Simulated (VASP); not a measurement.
# Si5PdW2 (P4/mmm) in VASP: notebook

The runs below take Si5PdW2 through single point, relaxation of shape and atoms at fixed volume, with PBE.

Everything below comes from runs of VASP 6.6.1. Logs are shortened: lines on timing, memory, paths and dates and some standing lists are left out, and cuts for length are marked.

### Step 1. The cell of the first run

It takes space group P4/mmm (No. 123, tetragonal). The conventional cell has a = 4.319 Å, b = 4.319 Å, c = 6.133 Å, α = 90.00°, β = 90.00°, γ = 90.00°. Within 3.5 Å of Si (site symmetry 2mm) lie 8 Si at 2.64 to 3.10 Å and 4 W at 2.64 to 2.66 Å and 2 Pd at 2.66 Å. Si (site symmetry 4/mmm) has 8 Si at 2.64 Å and 6 W at 3.05 to 3.07 Å within 3.5 Å. Pd (site symmetry 4/mmm) has 8 Si at 2.66 Å and 6 W at 3.05 to 3.07 Å within 3.5 Å. Within 3.5 Å of W (site symmetry 4/mmm) lie 12 Si at 2.64 to 3.05 Å and 2 Pd at 3.07 Å. W (site symmetry 4/mmm) has 10 Si at 2.66 to 3.07 Å and 4 Pd at 3.05 Å within 3.5 Å.

The cell was generated, and may not be a known phase.

### Step 2. Single point, PBE

The input, INCAR:

```
PREC     = Accurate       # precision mode
ENCUT    = 500            # plane-wave cutoff, eV
EDIFF    = 1E-6           # SCF threshold, eV
ISMEAR   = 0              # smearing method
SIGMA    = 0.2            # smearing width, eV
LREAL    = False          # projectors in reciprocal space
LASPH    = True           # aspherical terms in the spheres
NELM     = 120            # most SCF steps
ALGO     = Normal         # electronic algorithm
ISIF     = 2              # what is computed and relaxed
LWAVE    = False          # write WAVECAR
LCHARG   = False          # write CHGCAR
GGA      = PE             # functional
NBANDS   = 39             # bands
GGA_COMPAT= False
```

The input, KPOINTS:

```
regular mesh
0
Gamma
  4 4 3
```

The input, POSCAR:

```
Si5PdW2
1.0
    4.3189159575      0.0000000000      0.0000000000
    0.0000000000      4.3189159575      0.0000000000
    0.0000000000      0.0000000000      6.1326621285
Si Pd W
5 1 2
Direct
    0.5000000000      0.0000000000      0.2476535743
    0.0000000000      0.5000000000      0.2476535743
    0.5000000000      0.0000000000      0.7523464257
    0.0000000000      0.5000000000      0.7523464257
    0.0000000000      0.0000000000      0.0000000000
    0.5000000000      0.5000000000      0.5000000000
    0.5000000000      0.5000000000      0.0000000000
    0.0000000000      0.0000000000      0.5000000000
```

Potentials or basis: VASP PAW PBE potentials, release 64 (Si, Pd, W_sv).

Launch:

```console
$ cat potpaw_PBE.64/Si/POTCAR potpaw_PBE.64/Pd/POTCAR potpaw_PBE.64/W_sv/POTCAR > POTCAR
$ mpirun -np 1 vasp_std > vasp.out
```

OUTCAR:

```text
PREC = Accurate
   ENCUT = 500
   EDIFF = 1E-6
   ISMEAR = 0
   LREAL = False
   LASPH = True
   NELM = 120
   ISIF = 2
   GGA = PE

 ion  position               nearest neighbor table
   1  0.500  0.000  0.248-   5 2.64   7 2.64   7 2.64   5 2.64   6 2.66   6 2.66   8 2.66   8 2.66
                             3 3.04   2 3.05   2 3.05   2 3.05   2 3.05   3 3.10
   2  0.000  0.500  0.248-   5 2.64   7 2.64   5 2.64   7 2.64   6 2.66   8 2.66   6 2.66   8 2.66
                             4 3.04   1 3.05   1 3.05   1 3.05   1 3.05   4 3.10
   3  0.500  0.000  0.752-   5 2.64   7 2.64   7 2.64   5 2.64   6 2.66   6 2.66   8 2.66   8 2.66
                             1 3.04   4 3.05   4 3.05   4 3.05   4 3.05   1 3.10
   4  0.000  0.500  0.752-   5 2.64   7 2.64   5 2.64   7 2.64   6 2.66   8 2.66   6 2.66   8 2.66
                             2 3.04   3 3.05   3 3.05   3 3.05   3 3.05   2 3.10
   5  0.000  0.000  0.000-   1 2.64   2 2.64   3 2.64   4 2.64   2 2.64   4 2.64   1 2.64   3 2.64
                             7 3.05   7 3.05   7 3.05   7 3.05   8 3.07   8 3.07
   6  0.500  0.500  0.500-   1 2.66   2 2.66   3 2.66   4 2.66   1 2.66   3 2.66   2 2.66   4 2.66
                             8 3.05   8 3.05   8 3.05   8 3.05   7 3.07   7 3.07
   7  0.500  0.500  0.000-   1 2.64   2 2.64   3 2.64   4 2.64   1 2.64   3 2.64   2 2.64   4 2.64
                             5 3.05   5 3.05   5 3.05   5 3.05   6 3.07   6 3.07
   8  0.000  0.000  0.500-   1 2.66   2 2.66   3 2.66   4 2.66   2 2.66   4 2.66   1 2.66   3 2.66
                             6 3.05   6 3.05   6 3.05   6 3.05   5 3.07   5 3.07

  LATTYP: Found a simple tetragonal cell.
 ALAT       =     4.3189159575
 C/A-ratio  =     1.4199540322

  Lattice vectors:

 A1 = (   4.3189159575,   0.0000000000,   0.0000000000)
 A2 = (   0.0000000000,   4.3189159575,   0.0000000000)
 A3 = (   0.0000000000,   0.0000000000,   6.1326621285)

Analysis of symmetry for initial positions (statically):
=====================================================================
 Subroutine PRICEL returns:
 Original cell was already a primitive cell.

 Routine SETGRP: Setting up the symmetry group for a
 simple tetragonal supercell.

 Subroutine GETGRP returns: Found 16 space group operations
 (whereof 16 operations were pure point group operations)
 out of a pool of 16 trial point group operations.

The static configuration has the point symmetry D_4h.

Analysis of symmetry for dynamics (positions and initial velocities):
=====================================================================
 Subroutine PRICEL returns:
 Original cell was already a primitive cell.

 Routine SETGRP: Setting up the symmetry group for a
 simple tetragonal supercell.

 Subroutine GETGRP returns: Found 16 space group operations
 (whereof 16 operations were pure point group operations)
 out of a pool of 16 trial point group operations.

The dynamic configuration has the point symmetry D_4h.

 Subroutine INISYM returns: Found 16 space group operations
 (whereof 16 operations are pure point group operations),
 and found     1 'primitive' translations

----------------------------------------------------------------------------------------

                                     Primitive cell

  volume of cell :     114.3928

  direct lattice vectors                    reciprocal lattice vectors
     4.318915957  0.000000000  0.000000000     0.231539583  0.000000000  0.000000000
     0.000000000  4.318915957  0.000000000     0.000000000  0.231539583  0.000000000
     0.000000000  0.000000000  6.132662128     0.000000000  0.000000000  0.163061323

  length of vectors
     4.318915957  4.318915957  6.132662128     0.231539583  0.231539583  0.163061323

  position of ions in fractional coordinates (direct lattice)
     0.500000000  0.000000000  0.247653574
     0.000000000  0.500000000  0.247653574
     0.500000000  0.000000000  0.752346426
     0.000000000  0.500000000  0.752346426
     0.000000000  0.000000000  0.000000000
     0.500000000  0.500000000  0.500000000
     0.500000000  0.500000000  0.000000000
     0.000000000  0.000000000  0.500000000

  ion indices of the primitive-cell ions
   primitive index   ion index
                 1           1
                 2           2
                 3           3
                 4           4
                 5           5
                 6           6
                 7           7
                 8           8

----------------------------------------------------------------------------------------

 KPOINTS: regular mesh

Automatic generation of k-mesh.
 Grid dimensions read from file:
 generate k-points for:    4    4    3

 Generating k-lattice:

  Cartesian coordinates                     Fractional coordinates (reciprocal lattice)
     0.057884896  0.000000000  0.000000000     0.250000000  0.000000000  0.000000000
     0.000000000  0.057884896  0.000000000     0.000000000  0.250000000  0.000000000
     0.000000000  0.000000000  0.054353774     0.000000000  0.000000000  0.333333333

  Length of vectors
     0.057884896  0.057884896  0.054353774

  Shift w.r.t. Gamma in fractional coordinates (k-lattice)
     0.000000000  0.000000000  0.000000000

 Subroutine IBZKPT returns following result:
 ===========================================

 Found     12 irreducible k-points:

 Following reciprocal coordinates:
            Coordinates               Weight
  0.000000  0.000000  0.000000      1.000000
  0.250000  0.000000  0.000000      4.000000
  0.500000  0.000000  0.000000      2.000000
  0.250000  0.250000  0.000000      4.000000
  0.500000  0.250000  0.000000      4.000000
  0.500000  0.500000  0.000000      1.000000
  0.000000  0.000000  0.333333      2.000000
  0.250000  0.000000  0.333333      8.000000
  0.500000  0.000000  0.333333      4.000000
  0.250000  0.250000  0.333333      8.000000
  0.500000  0.250000  0.333333      8.000000
  0.500000  0.500000  0.333333      2.000000
   k-points           NKPTS =     12   k-points in BZ     NKDIM =     12   number of bands    NBANDS=     39
   number of dos      NEDOS =    301   number of ions     NIONS =      8
   total plane-waves  NPLWV =  49152
   dimension x,y,z NGX =    32 NGY =   32 NGZ =   48
   dimension x,y,z NGXF=    64 NGYF=   64 NGZF=   96
   ions per type =               5   1   2
   NGX,Y,Z   is equivalent  to a cutoff of  12.32, 12.32, 13.01 a.u.
   NGXF,Y,Z  is equivalent  to a cutoff of  24.64, 24.64, 26.02 a.u.
 SYSTEM =  unknown system
   PREC   = accura    normal or accurate (medium, high low for compatibility)
   ISTART =      0    job   : 0-new  1-cont  2-samecut
   ICHARG =      2    charge: 1-file 2-atom 10-const
   ISPIN  =      1    spin polarized calculation?
   LNONCOLLINEAR =      F non collinear calculations
   LSORBIT =      F    spin-orbit coupling
   LASPH  =      T    aspherical Exc in radial PAW
   ENCUT  =  500.0 eV  36.75 Ry    6.06 a.u.   7.87  7.87 11.18*2*pi/ulx,y,z
   NELM   =    120;   NELMIN=  2; NELMDL= -5     # of ELM steps
   EDIFF  = 0.1E-05   stopping-criterion for ELM
   LREAL  =      F    real-space projection
   EDIFFG = 0.1E-04   stopping-criterion for IOM
   NSW    =      0    number of steps for IOM
   IBRION =     -1    ionic relax: 0-MD 1-quasi-New 2-CG
   NFREE  =      0    steps in history (QN), initial steepest desc. (CG)
   ISIF   =      2    stress and relaxation
   ISYM   =      2    0-nonsym 1-usesym 2-fastsym
   POTIM  = 0.5000    time-step for ionic-motion
   TEBEG  =    0.0;   TEEND  =   0.0 temperature during run
   PSTRESS=    0.0 pullay stress
   NELECT =      58.0000    total number of electrons
   NUPDOWN=      -1.0000    fix difference up-down
   EMIN   =  10.00;   EMAX   =-10.00  energy-range for DOS
   EFERMI =   0.00;   METHOD = LEGACY
   ISMEAR =     0;   SIGMA  =   0.20  broadening in eV -4-tet -1-fermi 0-gaus
   EFERMI_NEDOS =   21; number of points for ismear=-14 and -15
   IALGO  =     38    algorithm
   IMIX   =      4    mixing-type and parameters
     AMIX     =   0.40;   BMIX     =  1.00
     AMIX_MAG =   1.60;   BMIX_MAG =  1.00
  volume/ion in A,a.u.               =      14.30        96.50
  Fermi-wavevector in a.u.,A,eV,Ry     =   1.305423  2.466892 23.186091  1.704130
  Thomas-Fermi vector in A             =   2.436293
   LORBIT       =      0    0 simple, 1 ext, 2 COOP (PROOUT), +10 PAW based schemes
   GGA     = PE    functional components
   LHFCALC =     F    Hartree Fock is set to
   AEXX    =    0.0000 exact exchange contribution
   IVDW    =     0    specifies the selected vdW correction
   LEPSILON=     F    determine dielectric tensor
   LRPA    =     F    only Hartree local field effects (RPA)
 non-spin polarized calculation
 Gauss-broadening in eV      SIGMA  =   0.20
  energy-cutoff  :      500.00
  volume of cell :      114.39
 maximum number of plane-waves:      2920
 NGX is ok and might be reduce to    32
   NGX = 15   NGY = 15   NGZ = 23

 number of electron      58.0000000 magnetization

 Free energy of the ion-electron system (eV)
  ---------------------------------------------------
  ext. energy  EPLUGINS =         0.00000000
  ---------------------------------------------------
  free energy    TOTEN  =       -55.73933194 eV

  energy without entropy =      -55.61127026  energy(sigma->0) =      -55.67530110

 E-fermi :  11.0078     XC(G=0): -12.2771

 val. band max:       11.0055955427   @ k =   0.2500   0.2500   0.3333
 cond. band min:      11.0383988055   @ k =   0.2500   0.2500   0.0000
 fundamental gap:      0.0328032627
 Fermi energy:        11.0078321726

 k-point     1 :       0.0000    0.0000    0.0000
  band No.  band energies     occupation
      1     -62.6826      2.00000
      2     -62.6808      2.00000
      3     -27.0311      2.00000
      4     -26.9761      2.00000
      5     -26.9761      2.00000
      6     -26.9186      2.00000
[... 31 lines left out ...]
     38      15.8822      0.00000
     39      15.8857      0.00000
[... 460 lines left out ...]
     38      15.0574      0.00000
     39      15.7445      0.00000

------------------------ aborting loop because EDIFF is reached ----------------------------------------

  FORCE on cell =-STRESS in cart. coord.  units (eV):
  Direction    XX          YY          ZZ          XY          YZ          ZX
  --------------------------------------------------------------------------------------
  -------------------------------------------------------------------------------------
  Total       -0.3326976     -0.3326976      0.3710931      0.0000000     -0.0000000      0.0000000
  in kB       -4.6597408     -4.6597408      5.1975048      0.0000000     -0.0000000      0.0000000
  external PRESSURE =      -1.3739923 kB  Pullay stress =       0.0000000 kB

 VOLUME and BASIS-vectors are now :
 -----------------------------------------------------------------------------
  energy-cutoff  :      500.00
  volume of cell :      114.39
      direct lattice vectors                 reciprocal lattice vectors
     4.318915957  0.000000000  0.000000000     0.231539583  0.000000000  0.000000000
     0.000000000  4.318915957  0.000000000     0.000000000  0.231539583  0.000000000
     0.000000000  0.000000000  6.132662128     0.000000000  0.000000000  0.163061323

 POSITION                                       TOTAL-FORCE (eV/Angst)
 -----------------------------------------------------------------------------------
      2.15946      0.00000      1.51878         0.000000     -0.000000      0.077536
      0.00000      2.15946      1.51878        -0.000000     -0.000000      0.077536
      2.15946      0.00000      4.61389        -0.000000      0.000000     -0.077536
      0.00000      2.15946      4.61389        -0.000000      0.000000     -0.077536
      0.00000      0.00000      0.00000        -0.000000      0.000000      0.000000
      2.15946      2.15946      3.06633        -0.000000      0.000000      0.000000
      2.15946      2.15946      0.00000        -0.000000      0.000000      0.000000
      0.00000      0.00000      3.06633        -0.000000      0.000000      0.000000
 -----------------------------------------------------------------------------------
    total drift:                                0.000000     -0.000000     -0.000000

  FREE ENERGIE OF THE ION-ELECTRON SYSTEM (eV)
  ---------------------------------------------------
  free  energy   TOTEN  =       -55.7393319435 eV

  energy  without entropy=      -55.6112702565  energy(sigma->0) =      -55.67530110
```

It took 81 s on 1 thread of Intel Xeon 8481C, shared host; peak memory 0.23 GiB.

What came out:

```yaml
Free_energy: -55.7393 eV
Pressure: -0.1 GPa
Largest_force: 0.078 eV/Å
Band_gap_on_the_k_mesh: zero (bands 29 and 30 overlap by 0.86 eV)
```

Forces on the atoms (eV/Å):
```
Si   0.000  0.000  0.078
Si   0.000  0.000  0.078
Si   0.000  0.000 -0.078
Si   0.000  0.000 -0.078
Si   0.000  0.000  0.000
Pd   0.000  0.000  0.000
W    0.000  0.000  0.000
W    0.000  0.000  0.000
```

Levels at points of the mesh, in eV from the Fermi level:
```tsv
k point	band 25	band 26	band 27	band 28	band 29	band 30	band 31	band 32	band 33	band 34
(0.00, 0.00, 0.00)	-1.18	-1.18	-1.17	-0.57	-0.17	-0.17	0.12	0.94	1.08	2.65
(0.50, 0.00, 0.00)	-1.77	-1.47	-1.09	-0.21	-0.13	0.54	0.75	1.00	1.19	1.73
(0.50, 0.50, 0.00)	-1.73	-1.23	-1.18	-1.18	-1.14	0.49	1.04	1.78	3.84	3.84
```

Caveat: the k points lie up to 0.36 Å⁻¹ apart, too coarse for converged energies and pressures of a metal; spin-orbit coupling is left out, which moves the levels of the heavy elements.

### Step 3. Single point, PBE

This run uses another cell than the first one, of 14.21 Å³/atom.

The input, INCAR:

```
  ALGO = Normal
  EDIFF = 1E-6
  ENCUT = 500
  GGA = PE
  GGA_COMPAT = False
  ISIF = 2
  ISMEAR = 0
  LASPH = True
  LCHARG = True
  LELF = True
  LREAL = False
  LVHAR = True
  LWAVE = False
  NBANDS = 39
  NELM = 120
  PREC = Accurate
  SIGMA = 0.2
```

The input, KPOINTS:

```
k-points
0
Gamma
  4 4 2
```

The input, POSCAR:

```
Si5PdW2
1.0
    3.8616128049      0.0000000000      0.0000000000
    0.0000000000      3.8616128049      0.0000000000
    0.0000000000      0.0000000000      7.6247231458
Si Pd W
5 1 2
Direct
    0.0000000000      0.5000000000      0.2541672213
    0.5000000000      0.0000000000      0.7458327787
    0.5000000000      0.0000000000      0.2541672213
    0.0000000000      0.5000000000      0.7458327787
    0.5000000000      0.5000000000      0.0000000000
    0.0000000000      0.0000000000      0.5000000000
    0.0000000000      0.0000000000      0.0000000000
    0.5000000000      0.5000000000      0.5000000000
```

Potentials or basis: VASP PAW PBE potentials, release 64 (Si, Pd, W_sv).

Launch:

```console
$ cat potpaw_PBE.64/Si/POTCAR potpaw_PBE.64/Pd/POTCAR potpaw_PBE.64/W_sv/POTCAR > POTCAR
$ mpirun -np 1 vasp_std > vasp.out
```

OUTCAR:

```text
EDIFF = 1E-6
   ENCUT = 500
   GGA = PE
   ISIF = 2
   ISMEAR = 0
   LASPH = True
   LREAL = False
   NELM = 120
   PREC = Accurate

 ion  position               nearest neighbor table
   1  0.000  0.500  0.254-   6 2.69   8 2.69   6 2.69   8 2.69   3 2.73   3 2.73   3 2.73   3 2.73
                             7 2.74   5 2.74   5 2.74   7 2.74
   2  0.500  0.000  0.746-   6 2.69   8 2.69   8 2.69   6 2.69   4 2.73   4 2.73   4 2.73   4 2.73
                             7 2.74   5 2.74   7 2.74   5 2.74
   3  0.500  0.000  0.254-   6 2.69   8 2.69   8 2.69   6 2.69   1 2.73   1 2.73   1 2.73   1 2.73
                             7 2.74   5 2.74   7 2.74   5 2.74
   4  0.000  0.500  0.746-   6 2.69   8 2.69   6 2.69   8 2.69   2 2.73   2 2.73   2 2.73   2 2.73
                             7 2.74   5 2.74   5 2.74   7 2.74
   5  0.500  0.500  0.000-   7 2.73   7 2.73   7 2.73   7 2.73   1 2.74   2 2.74   3 2.74   2 2.74
                             1 2.74   4 2.74   3 2.74   4 2.74
   6  0.000  0.000  0.500-   1 2.69   2 2.69   3 2.69   4 2.69   1 2.69   4 2.69   2 2.69   3 2.69
                             8 2.73   8 2.73   8 2.73   8 2.73
[... 197 lines left out ...]
      1     -62.7178      2.00000
      2     -62.7168      2.00000
      3     -27.0160      2.00000
      4     -27.0160      2.00000
      5     -27.0020      2.00000
      6     -27.0020      2.00000
[... 493 lines left out ...]
     38      14.4650      0.00000
     39      17.3049      0.00000

------------------------ aborting loop because EDIFF is reached ----------------------------------------

  FORCE on cell =-STRESS in cart. coord.  units (eV):
  Direction    XX          YY          ZZ          XY          YZ          ZX
  --------------------------------------------------------------------------------------
  -------------------------------------------------------------------------------------
  Total       -0.0749394     -0.0749394      0.0493530      0.0000000     -0.0000000     -0.0000000
  in kB       -1.0559886     -1.0559886      0.6954450      0.0000000     -0.0000000     -0.0000000
  external PRESSURE =      -0.4721774 kB  Pullay stress =       0.0000000 kB

 VOLUME and BASIS-vectors are now :
 -----------------------------------------------------------------------------
  energy-cutoff  :      500.00
  volume of cell :      113.70
      direct lattice vectors                 reciprocal lattice vectors
     3.861612805  0.000000000  0.000000000     0.258959158  0.000000000  0.000000000
     0.000000000  3.861612805  0.000000000     0.000000000  0.258959158  0.000000000
     0.000000000  0.000000000  7.624723146     0.000000000  0.000000000  0.131152303

 POSITION                                       TOTAL-FORCE (eV/Angst)
 -----------------------------------------------------------------------------------
      0.00000      1.93081      1.93795        -0.000000     -0.000000      0.004799
      1.93081      0.00000      5.68677         0.000000      0.000000     -0.004799
      1.93081      0.00000      1.93795        -0.000000      0.000000      0.004799
      0.00000      1.93081      5.68677        -0.000000      0.000000     -0.004799
      1.93081      1.93081      0.00000        -0.000000      0.000000      0.000000
      0.00000      0.00000      3.81236        -0.000000      0.000000      0.000000
      0.00000      0.00000      0.00000        -0.000000      0.000000      0.000000
      1.93081      1.93081      3.81236        -0.000000      0.000000      0.000000
 -----------------------------------------------------------------------------------
    total drift:                                0.000000      0.000000      0.000000

  FREE ENERGIE OF THE ION-ELECTRON SYSTEM (eV)
  ---------------------------------------------------
  free  energy   TOTEN  =       -56.4115596633 eV

  energy  without entropy=      -56.2948651730  energy(sigma->0) =      -56.35321242
```

It took 56 s on 1 thread of Intel Xeon (Emerald Rapids), shared host; peak memory 0.21 GiB.

What came out:

- Free energy: -56.4116 eV
- Pressure: 0.0 GPa
- Largest force: 0.005 eV/Å
- Band gap on the k mesh: zero (bands 29 and 30 overlap by 0.36 eV)

Forces on the atoms (eV/Å):
```
Si   0.000  0.000  0.005
Si   0.000  0.000 -0.005
Si   0.000  0.000  0.005
Si   0.000  0.000 -0.005
Si   0.000  0.000  0.000
Pd   0.000  0.000  0.000
W    0.000  0.000  0.000
W    0.000  0.000  0.000
```

Caveat: the k points lie up to 0.41 Å⁻¹ apart; spin-orbit coupling is left out, which moves the levels of the heavy elements.

(Continued in part 2 of 2.)

The gap in the log of VASP goes by the Fermi energy; the results here count the filled bands.